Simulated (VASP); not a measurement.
# C (Fd-3m) in VASP: further runs

The runs below take C through single point, with PBE.

Program: VASP 6.6.1. These are calculated values, not measurements. Logs are shortened: lines on timing, memory, paths and dates and some standing lists are left out, and cuts for length are marked.

**1. The cell of the first run**

Symmetry: Fd-3m, No. 227, cubic system. Conventional cell: a = 3.536 Å, b = 3.536 Å, c = 3.536 Å, α = 90.00°, β = 90.00°, γ = 90.00°. C (site symmetry -43m) has 4 C at 1.53 Å within 2.0 Å.

**2. Single point, PBE (5.52 Å³/atom)**

Contents of INCAR:

```
SYSTEM = C
PREC = Accurate
ENCUT = 600
EDIFF = 1E-6
ISMEAR = 0
SIGMA = 0.02
LREAL = .FALSE.
LASPH = .TRUE.
NELM = 120
ALGO = Normal
ISIF = 2
LWAVE = .FALSE.
LCHARG = .TRUE.
GGA = PE
LELF = .TRUE.
LVHAR = .TRUE.
NBANDS = 11
GGA_COMPAT = .FALSE.
```

Contents of KPOINTS:

```
Automatic mesh
0
G
  16 16 16
  0 0 0
```

Contents of POSCAR:

```
C
1.0
    0.0000000000      1.7677523393      1.7677523393
    1.7677523393      0.0000000000      1.7677523393
    1.7677523393      1.7677523393      0.0000000000
C
2
Direct
    0.0000000000      0.0000000000      0.0000000000
    0.2500000000      0.2500000000      0.2500000000
```

Potentials or basis: VASP PAW PBE potentials, release 64 (C).

Started as:

```console
> cat potpaw_PBE.64/C/POTCAR > POTCAR
> mpirun -np 1 vasp_std > vasp.out
```

OUTCAR:

```text
SYSTEM = C
   PREC = Accurate
   ENCUT = 600
   EDIFF = 1E-6
   ISMEAR = 0
   LREAL = .FALSE.
   LASPH = .TRUE.
   NELM = 120
   ISIF = 2
   GGA = PE

 ion  position               nearest neighbor table
   1  0.000  0.000  0.000-   2 1.53   2 1.53   2 1.53   2 1.53
   2  0.250  0.250  0.250-   1 1.53   1 1.53   1 1.53   1 1.53

  LATTYP: Found a face centered cubic cell.
 ALAT       =     3.5355046786

  Lattice vectors:

 A1 = (   0.0000000000,   1.7677523393,   1.7677523393)
 A2 = (   1.7677523393,   0.0000000000,   1.7677523393)
 A3 = (   1.7677523393,   1.7677523393,   0.0000000000)

Analysis of symmetry for initial positions (statically):
=====================================================================
 Subroutine PRICEL returns:
 Original cell was already a primitive cell.

 Routine SETGRP: Setting up the symmetry group for a
 face centered cubic supercell.

 Subroutine GETGRP returns: Found 48 space group operations
 (whereof 24 operations were pure point group operations)
 out of a pool of 48 trial point group operations.

The static configuration has the point symmetry T_d .
 The point group associated with its full space group is O_h .

Analysis of symmetry for dynamics (positions and initial velocities):
=====================================================================
 Subroutine PRICEL returns:
 Original cell was already a primitive cell.

 Routine SETGRP: Setting up the symmetry group for a
 face centered cubic supercell.

 Subroutine GETGRP returns: Found 48 space group operations
 (whereof 24 operations were pure point group operations)
 out of a pool of 48 trial point group operations.

The dynamic configuration has the point symmetry T_d .
 The point group associated with its full space group is O_h .

 Subroutine INISYM returns: Found 48 space group operations
 (whereof 24 operations are pure point group operations),
 and found     1 'primitive' translations

----------------------------------------------------------------------------------------

                                     Primitive cell

  volume of cell :      11.0483

  direct lattice vectors                    reciprocal lattice vectors
     0.000000000  1.767752339  1.767752339    -0.282845051  0.282845051  0.282845051
     1.767752339  0.000000000  1.767752339     0.282845051 -0.282845051  0.282845051
[... 91 lines left out ...]
   ISIF   =      2    stress and relaxation
   ISYM   =      2    0-nonsym 1-usesym 2-fastsym
   POTIM  = 0.5000    time-step for ionic-motion
   TEBEG  =    0.0;   TEEND  =   0.0 temperature during run
   PSTRESS=    0.0 pullay stress
   NELECT =       8.0000    total number of electrons
   NUPDOWN=      -1.0000    fix difference up-down
   EMIN   =  10.00;   EMAX   =-10.00  energy-range for DOS
   EFERMI =   0.00;   METHOD = LEGACY
   ISMEAR =     0;   SIGMA  =   0.02  broadening in eV -4-tet -1-fermi 0-gaus
   EFERMI_NEDOS =   21; number of points for ismear=-14 and -15
   IALGO  =     38    algorithm
   IMIX   =      4    mixing-type and parameters
     AMIX     =   0.40;   BMIX     =  1.00
     AMIX_MAG =   1.60;   BMIX_MAG =  1.00
  volume/ion in A,a.u.               =       5.52        37.28
  Fermi-wavevector in a.u.,A,eV,Ry     =   1.470077  2.778043 29.403908  2.161126
  Thomas-Fermi vector in A             =   2.585377
   LORBIT       =      0    0 simple, 1 ext, 2 COOP (PROOUT), +10 PAW based schemes
   GGA     = PE    functional components
   LHFCALC =     F    Hartree Fock is set to
   AEXX    =    0.0000 exact exchange contribution
   IVDW    =     0    specifies the selected vdW correction
   LEPSILON=     F    determine dielectric tensor
   LRPA    =     F    only Hartree local field effects (RPA)
 non-spin polarized calculation
 Gauss-broadening in eV      SIGMA  =   0.02
  energy-cutoff  :      600.00
  volume of cell :       11.05
 maximum number of plane-waves:       381
   NGX =  9   NGY =  9   NGZ =  9

 number of electron       7.9999999 magnetization

 Free energy of the ion-electron system (eV)
  ---------------------------------------------------
  ext. energy  EPLUGINS =         0.00000000
  ---------------------------------------------------
  free energy    TOTEN  =       -18.17437572 eV

  energy without entropy =      -18.17437572  energy(sigma->0) =      -18.17437572

 E-fermi :  10.3003     XC(G=0): -13.3836

 val. band max:       10.1140097494   @ k =   0.0000   0.0000   0.0000
 cond. band min:      14.3047825702   @ k =   0.3750   0.3750   0.0000
 fundamental gap:      4.1907728209
 Fermi energy:        10.3003042456

 k-point     1 :       0.0000    0.0000    0.0000
  band No.  band energies     occupation
      1     -11.7205      2.00000
      2      10.1140      2.00000
      3      10.1140      2.00000
      4      10.1140      2.00000
      5      15.7770      0.00000
      6      15.7770      0.00000
      7      15.7770      0.00000
      8      24.0554      0.00000
      9      29.7503      0.00000
     10      36.9420      0.00000
     11      36.9420      0.00000
[... 309 lines left out ...]
 k-point    24 :      -0.0625    0.0625    0.0000
  band No.  band energies     occupation
      1     -11.4270      2.00000
      2       8.6649      2.00000
      3       9.0089      2.00000
      4       9.9300      2.00000
      5      16.0763      0.00000
      6      16.6272      0.00000
      7      16.9264      0.00000
      8      24.2373      0.00000
      9      30.2257      0.00000
     10      33.4995      0.00000
     11      34.8560      0.00000

 [... further k-points ...]

------------------------ aborting loop because EDIFF is reached ----------------------------------------

  FORCE on cell =-STRESS in cart. coord.  units (eV):
  Direction    XX          YY          ZZ          XY          YZ          ZX
  --------------------------------------------------------------------------------------
  -------------------------------------------------------------------------------------
  Total        0.9667519      0.9667519      0.9667519      0.0000000      0.0000000      0.0000000
  in kB      140.1946198    140.1946198    140.1946198      0.0000000      0.0000000      0.0000000
  external PRESSURE =     140.1946198 kB  Pullay stress =       0.0000000 kB

 VOLUME and BASIS-vectors are now :
 -----------------------------------------------------------------------------
  energy-cutoff  :      600.00
  volume of cell :       11.05
      direct lattice vectors                 reciprocal lattice vectors
     0.000000000  1.767752339  1.767752339    -0.282845051  0.282845051  0.282845051
     1.767752339  0.000000000  1.767752339     0.282845051 -0.282845051  0.282845051
     1.767752339  1.767752339  0.000000000     0.282845051  0.282845051 -0.282845051

 POSITION                                       TOTAL-FORCE (eV/Angst)
 -----------------------------------------------------------------------------------
      0.00000      0.00000      0.00000        -0.000000     -0.000000     -0.000000
      0.88388      0.88388      0.88388         0.000000      0.000000      0.000000
 -----------------------------------------------------------------------------------
    total drift:                                0.000000      0.000000      0.000000

  FREE ENERGIE OF THE ION-ELECTRON SYSTEM (eV)
  ---------------------------------------------------
  free  energy   TOTEN  =       -18.1743757182 eV

  energy  without entropy=      -18.1743757182  energy(sigma->0) =      -18.17437572
```

OSZICAR:

```text
N       E                     dE             d eps       ncg     rms          rms(c)
DAV:   1     0.275615081472E+01    0.27562E+01   -0.52133E+03  3241   0.799E+02
DAV:   2    -0.184018086233E+02   -0.21158E+02   -0.20463E+02  4189   0.134E+02
DAV:   3    -0.188633803916E+02   -0.46157E+00   -0.45989E+00  3770   0.150E+01
DAV:   4    -0.188642459367E+02   -0.86555E-03   -0.86553E-03  3415   0.766E-01
DAV:   5    -0.188642468902E+02   -0.95353E-06   -0.95352E-06  3661   0.255E-02    0.572E+00
DAV:   6    -0.183465613705E+02    0.51769E+00   -0.26995E-01  3277   0.368E+00    0.341E+00
DAV:   7    -0.181724421009E+02    0.17412E+00   -0.32818E-01  3421   0.411E+00    0.792E-01
DAV:   8    -0.181743174964E+02   -0.18754E-02   -0.91098E-03  3337   0.723E-01    0.443E-02
DAV:   9    -0.181743549437E+02   -0.37447E-04   -0.60813E-05  3868   0.631E-02    0.248E-02
DAV:  10    -0.181743756390E+02   -0.20695E-04   -0.15216E-05  3418   0.347E-02    0.534E-03
DAV:  11    -0.181743757182E+02   -0.79216E-07   -0.24553E-07  2815   0.460E-03
   1 F= -.18174376E+02 E0= -.18174376E+02  d E =-.172119E-42
```

stdout:

```text
POSCAR found type information on POSCAR C
 POSCAR found :  1 types and       2 ions
 scaLAPACK will be used
 LDA part: xc-table for (Slater+PW92), standard interpolation
 POSCAR, INCAR and KPOINTS ok, starting setup
 FFT: planning ... GRIDC
 FFT: planning ... GRID_SOFT
 FFT: planning ... GRID
 WAVECAR not read
 entering main loop
```

It took 16 s on 1 thread of Intel Xeon 8481C, shared host; peak memory 0.13 GiB.

What came out:

| Quantity | Value |
| --- | --- |
| Free energy | -18.1744 eV |
| Pressure | 14.0 GPa |
| Band gap on the k mesh | 4.19 eV (least direct gap 5.66 eV) |

Levels at points of the mesh, in eV from the valence-band top:
| k point | band 1 | band 2 | band 3 | band 4 | band 5 | band 6 | band 7 | band 8 | band 9 |
| --- | --- | --- | --- | --- | --- | --- | --- | --- | --- |
| (0.00, 0.00, 0.00) | -21.83 | 0.00 | 0.00 | 0.00 | 5.66 | 5.66 | 5.66 | 13.94 | 19.64 |
| (0.50, 0.00, 0.00) | -15.91 | -13.67 | -2.87 | -2.87 | 8.57 | 8.57 | 9.21 | 15.94 | 22.27 |
| (0.50, 0.50, 0.00) | -12.95 | -12.95 | -6.46 | -6.46 | 4.81 | 4.81 | 17.21 | 17.21 | 23.72 |

Caveat: the cell stands under pressure. A k mesh can miss the band edges.

**3. Single point, PBE**

This run uses another cell than the first one, of 5.69 Å³/atom.

Contents of INCAR:

```
  ALGO = Normal
  EDIFF = 1E-6
  ENCUT = 600
  GGA = PE
  GGA_COMPAT = F
  ISIF = 2
  ISMEAR = 0
  LASPH = T
  LCHARG = F
  LREAL = F
  LWAVE = F
  NBANDS = 11
  NELM = 120
  PREC = Accurate
  SIGMA = 0.02
```

Contents of KPOINTS:

```
k-points
0
Gamma
  16 16 16
```

Contents of POSCAR:

```
C
1.0
    0.0000000000      1.7857918744      1.7857918744
    1.7857918744      0.0000000000      1.7857918744
    1.7857918744      1.7857918744      0.0000000000
C
2
Direct
    0.0000000000      0.0000000000      0.0000000000
    0.2500000000      0.2500000000      0.2500000000
```

Potentials or basis: VASP PAW PBE potentials, release 64 (C).

Started as:

```console
> cat potpaw_PBE.64/C/POTCAR > POTCAR
> mpirun -np 1 vasp_std > vasp.out
```

It took 20 s on 1 thread of Intel Xeon 8481C, shared host; peak memory 0.13 GiB.

The run converged. Its results:

```
Free energy            : -18.1905 eV
Pressure               : 0.0 GPa
Band gap on the k mesh : 4.12 eV (least direct gap 5.58 eV)
```

Levels at points of the mesh, in eV from the valence-band top:
| k point | band 2 | band 3 | band 4 | band 5 | band 6 | band 7 |
| --- | --- | --- | --- | --- | --- | --- |
| (0.00, 0.00, 0.00) | 0.00 | 0.00 | 0.00 | 5.58 | 5.58 | 5.58 |
| (0.50, 0.00, 0.00) | -13.33 | -2.79 | -2.79 | 8.44 | 8.44 | 8.79 |
| (0.50, 0.50, 0.00) | -12.74 | -6.27 | -6.27 | 4.75 | 4.75 | 16.74 |

A k mesh can miss the band edges.

**4. Single point, PBE (5.87 Å³/atom)**

This run uses another cell than the first one, of 5.87 Å³/atom.

Contents of INCAR:

```
PREC = Accurate ; ENCUT = 600
EDIFF = 1E-6 ; ISMEAR = 0
SIGMA = 0.02 ; LREAL = False
LASPH = True ; NELM = 120
ALGO = Normal ; ISIF = 2
LWAVE = False ; LCHARG = False
GGA = PE ; NBANDS = 11
GGA_COMPAT = False
```

Contents of KPOINTS:

```
Automatic mesh
0
Gamma
  16 16 16
```

Contents of POSCAR:

```
C
1.0
    0.0000000000      1.8034741321      1.8034741321
    1.8034741321      0.0000000000      1.8034741321
    1.8034741321      1.8034741321      0.0000000000
C
2
Direct
    0.0000000000      0.0000000000      0.0000000000
    0.2500000000      0.2500000000      0.2500000000
```

Started as:

```console
> cat potpaw_PBE.64/C/POTCAR > POTCAR
> mpirun -np 1 vasp_std > vasp.out
```

Wall time 20 s (1 thread of Intel Xeon 8481C, shared host); peak memory 0.13 GiB.

Results (log left out):

```
Free energy            : -18.1786 eV
Pressure               : -12.2 GPa
Band gap on the k mesh : 4.06 eV (least direct gap 5.50 eV)
```

Levels at points of the mesh, in eV from the valence-band top:
```
           k point  band 1  band 2  band 3  band 4  band 5  band 6  band 7  band 8  band 9
(0.00, 0.00, 0.00)  -21.03    0.00    0.00    0.00    5.50    5.50    5.50   12.57   18.87
(0.50, 0.00, 0.00)  -15.45  -13.01   -2.71   -2.71    8.32    8.32    8.40   15.38   21.41
(0.50, 0.50, 0.00)  -12.53  -12.53   -6.10   -6.10    4.69    4.69   16.30   16.30   22.61
```

Caveat: the cell stands under tension. A hybrid or GW would open this gap; PBE tends to underestimate it.

**5. Single point, PBE (6.21 Å³/atom)**

This run uses another cell than the first one, of 6.21 Å³/atom.

Contents of INCAR:

```
PREC = Accurate ; ENCUT = 600
EDIFF = 1E-6 ; ISMEAR = 0
SIGMA = 0.02 ; LREAL = F
LASPH = T ; NELM = 120
ALGO = Normal ; ISIF = 2
LWAVE = F ; LCHARG = F
GGA = PE ; NBANDS = 11
GGA_COMPAT = F
```

KPOINTS is that of step 4.

Contents of POSCAR:

```
C
1.0
    0.0000000000      1.8378342545      1.8378342545
    1.8378342545      0.0000000000      1.8378342545
    1.8378342545      1.8378342545      0.0000000000
C
2
Direct
    0.0000000000      0.0000000000      0.0000000000
    0.2500000000      0.2500000000      0.2500000000
```

Started as:

```console
> cat potpaw_PBE.64/C/POTCAR > POTCAR
> mpirun -np 1 vasp_std > vasp.out
```

It took 9.8 s on 1 thread of Intel Xeon 8481C, shared host; peak memory 0.14 GiB.

It converged, with:

* Free energy: -18.0849 eV
* Pressure: -31.9 GPa
* Band gap on the k mesh: 3.94 eV (least direct gap 5.34 eV)

Levels at points of the mesh, in eV from the valence-band top:
```csv
k point,band 2,band 3,band 4,band 5,band 6,band 7
"(0.00, 0.00, 0.00)",0.00,0.00,0.00,5.34,5.34,5.34
"(0.50, 0.00, 0.00)",-12.41,-2.57,-2.57,7.66,8.08,8.08
"(0.50, 0.50, 0.00)",-12.15,-5.77,-5.77,4.57,4.57,15.47
```

Caveat: the cell stands under tension.

**6. The runs side by side**

```tsv
cell	gap on the mesh (eV)	pressure (GPa)
a = 2.500 Å, angles 60.0°, 2 atoms	4.19	14.0
a = 2.525 Å, angles 60.0°, 2 atoms	4.12	0.0
a = 2.550 Å, angles 60.0°, 2 atoms	4.06	-12.2
a = 2.599 Å, angles 60.0°, 2 atoms	3.94	-31.9
```

Alike in all rows: task single point; level PBE; potentials or basis VASP PAW PBE potentials, release 64 (C); no spin polarisation; k mesh 16 × 16 × 16; cutoff (eV) 600; smearing gaussian 0.02 eV.

Caveats: the cell stands under tension (at least some runs); the cell stands under pressure (at least some runs).

Absolute energies hang on the potentials; compare differences alone.
